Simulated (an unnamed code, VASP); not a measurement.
**One calculation of KTaO3, two programs**

POSCAR

```
KTaO3
1.0
    3.9882991392      0.0000000000      0.0000000000
    0.0000000000      3.9882991392      0.0000000000
    0.0000000000      0.0000000000      3.9882991392
K Ta O
1 1 3
Direct
    0.0000000000      0.0000000000      0.0000000000
    0.5000000000      0.5000000000      0.5000000000
    0.0000000000      0.5000000000      0.5000000000
    0.5000000000      0.5000000000      0.0000000000
    0.5000000000      0.0000000000      0.5000000000
```

INCAR.step1

```
SYSTEM = KTaO3
ALGO = Normal
EDIFF = 1E-5
ENCUT = 520
GGA = PE
ISIF = 2
ISMEAR = 0
LASPH = .TRUE.
LREAL = .FALSE.
LWAVE = .TRUE.
NBANDS = 27
NELM = 60
PREC = Accurate
SIGMA = 0.05
```

INCAR.step2

```
SYSTEM = KTaO3
AEXX = 0.5
ALGO = Normal
EDIFF = 1E-6
ENCUT = 520
GGA = PE
HFSCREEN = 0.20787
ISIF = 2
ISMEAR = 0
ISTART = 1
LASPH = .TRUE.
LCHARG = .TRUE.
LELF = .TRUE.
LHFCALC = .TRUE.
LREAL = .FALSE.
LVHAR = .TRUE.
LWAVE = .FALSE.
NBANDS = 27
NELM = 60
PREC = Accurate
PRECFOCK = Fast
SIGMA = 0.05
```

The input KPOINTS:

```
k-points
0
G
  4 4 4
  0 0 0
```

Input for the unnamed code:

```yaml
crystal:
  lattice:
    - [3.9882991392, 0.0, 0.0]
    - [0.0, 3.9882991392, 0.0]
    - [0.0, 0.0, 3.9882991392]
  atoms:
    - { symbol: K, position: [0.0, 0.0, 0.0] }
    - { symbol: Ta, position: [0.5, 0.5, 0.5] }
    - { symbol: O, position: [0.0, 0.5, 0.5] }
    - { symbol: O, position: [0.5, 0.5, 0.0] }
    - { symbol: O, position: [0.5, 0.0, 0.5] }
basis:
  ecutwfc: 420
  ecutrho_ratio: 4
kpoints:
  mp_grid: { grid: [4, 4, 4] }
hamiltonian:
  xc: { preset: hse06, exx: { coeff: 0.5, omega: 0.20787 } }
scf:
  occupations: { method: gaussian, width: 0.05 }
  n_extra_bands: 13
output:
  forces: true
  stress: true
  eigenvalues: true
  populations: true
  dos: { projected: true, de: 0.02 }
  write_density: true
  write_potential: true
  elf: true
  volumetric_format: npy
```

Alike in both runs: task single point; functional PBE-based screened hybrid with 50 % exact exchange with a share of 0.5 of exact exchange and HFSCREEN = 0.20787; k mesh 4 × 4 × 4; occupations gaussian, width 0.05 eV; no spin polarisation.

|  | VASP | unnamed code |
| --- | --- | --- |
| version | VASP 6.6.1 | unnamed code |
| potentials or method | VASP PAW PBE potentials, release 64 (K_sv, Ta_pv, O) | scalar-relativistic, plane waves, PAW |
| plane-wave cutoff (eV) | 520 | 420 |
| valence electrons in the cell | 38 | 40 |

```csv
,VASP,unnamed code,unnamed code less VASP
gap on the k mesh at the Fermi level (eV),4.99,5.12,+0.133
least direct gap on the mesh (eV),5.66,5.81,+0.147
pressure (GPa),-5.6,-5.6,+0.02
```

VASP's potentials were made for PBE, not for PBE-based screened hybrid with 50 % exact exchange. The functional is the same, so the differences come from potentials, cutoffs and numerics. VASP's potentials hold 38 valence electrons a cell and the unnamed code's 40, so a difference there can come from the potentials and not from the codes. The unnamed code's warnings: stress exchange threshold loose, stress scf threshold loose.

Neither program's run includes spin-orbit coupling.

Cost of the runs:

|  | unnamed code | VASP |
| --- | --- | --- |
| wall time | 13 s | not given |
| run on | 4 threads | 1 core |
| processor | Arm Neoverse V1 | Intel Xeon (Emerald Rapids) |
| launch command | `dft run input.yaml --threads 4 --pin off --max-ram 8192MiB --backend cpu --events-out ev --progress --plain --runs-dir out` | `mpirun -np 1 vasp_std > vasp.out` |

Each time is that of a single run on a shared host, so it is rough. A time includes anything else that the run computed. The unnamed code was a development build. These times show the scale of the cost.
